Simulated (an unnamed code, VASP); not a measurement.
## Ta in VASP and in the unnamed code

Contents of INCAR:

```
PREC     = Accurate       # precision mode
ENCUT    = 500            # plane-wave cutoff, eV
EDIFF    = 1E-6           # SCF threshold, eV
ISMEAR   = 0              # smearing method
SIGMA    = 0.15           # smearing width, eV
LREAL    = False          # projectors in reciprocal space
LASPH    = True           # aspherical terms in the spheres
NELM     = 120            # most SCF steps
ALGO     = Normal         # electronic algorithm
ISIF     = 2              # what is computed and relaxed
LWAVE    = False          # write WAVECAR
LCHARG   = True           # write CHGCAR
LELF     = True           # ELF
LVHAR    = True         
NBANDS   = 54             # bands
GGA_COMPAT= False
```

File KPOINTS:

```
Automatic mesh
0
Gamma
  12 12 6
```

POSCAR

```
Ta
1.0
    4.5728176551      0.0000000000      0.0000000000
   -2.2864088276      3.9601762562      0.0000000000
    0.0000000000      0.0000000000      8.0336351708
Ta
8
Direct
    0.0000000000      0.3231711746      0.0000000000
    0.3231711746      0.0000000000      0.0000000000
    0.6768288254      0.6768288254      0.0000000000
    1.0000000000      0.6768288254      0.5000000000
    0.6768288254      0.0000000000      0.5000000000
    0.3231711746      0.3231711746      0.5000000000
    0.6666666667      0.3333333333      0.7500000000
    0.3333333333      0.6666666667      0.2500000000
```

Input for the unnamed code:

```yaml
crystal:
  lattice:
    - [4.5728176551, 0.0, 0.0]
    - [-2.2864088276, 3.9601762562, 0.0]
    - [0.0, 0.0, 8.0336351708]
  atoms:
    - { symbol: Ta, position: [0.0, 0.3231711746, 0.0] }
    - { symbol: Ta, position: [0.3231711746, 0.0, 0.0] }
    - { symbol: Ta, position: [0.6768288254, 0.6768288254, 0.0] }
    - { symbol: Ta, position: [1.0, 0.6768288254, 0.5] }
    - { symbol: Ta, position: [0.6768288254, 0.0, 0.5] }
    - { symbol: Ta, position: [0.3231711746, 0.3231711746, 0.5] }
    - { symbol: Ta, position: [0.6666666667, 0.3333333333, 0.75] }
    - { symbol: Ta, position: [0.3333333333, 0.6666666667, 0.25] }
basis:
  ecutwfc: 420
kpoints:
  mp_grid: { grid: [12, 12, 6] }
hamiltonian:
  xc: lda
scf:
  occupations: { method: gaussian, width: 0.15 }
output:
  forces: true
  eigenvalues: true
  stress: true
```

Alike in both runs: task single point; functional LDA; k mesh 12 × 12 × 6; occupations gaussian, width 0.15 eV; no spin polarisation.

```csv
,VASP,unnamed code
version,VASP 6.6.1,unnamed code
potentials or method,"VASP PAW LDA potentials, release 64 (Ta_pv)","scalar-relativistic, plane waves, PAW"
plane-wave cutoff (eV),500,420
valence electrons in the cell,88,104
```

VASP gave:

| Property | Result |
| --- | --- |
| gap on the k mesh at the Fermi level (eV) | none |
| rms of the force components (eV/Å) | 0.105 |

What did the unnamed code give for the same quantities?

gap on the k mesh at the Fermi level (eV): none; rms of the force components (eV/Å): 0.102.

LDA's correlation is that of Perdew and Zunger in VASP and of Perdew and Wang (1992) in the unnamed code. Atom by atom the forces differ by 0.003 eV/Å (rms over components). A gap of «none» marks a metal or a gap that the smearing closes. VASP's potentials hold 88 valence electrons a cell and the unnamed code's 104, so a difference there can come from the potentials and not from the codes.

Spin-orbit coupling is off throughout.

How long it took:

- unnamed code: 14 s of wall time on 2 threads of an Intel Xeon 6975P-C (Granite Rapids), started by `dft run input.yaml --threads 2 --pin off --max-ram 5120MiB --backend cpu --events-out ev --progress --plain --runs-dir out`.

Each time is that of a single run on a host shared with other jobs, which can slow it. A time includes anything else that the run computed. The unnamed code was a development build.
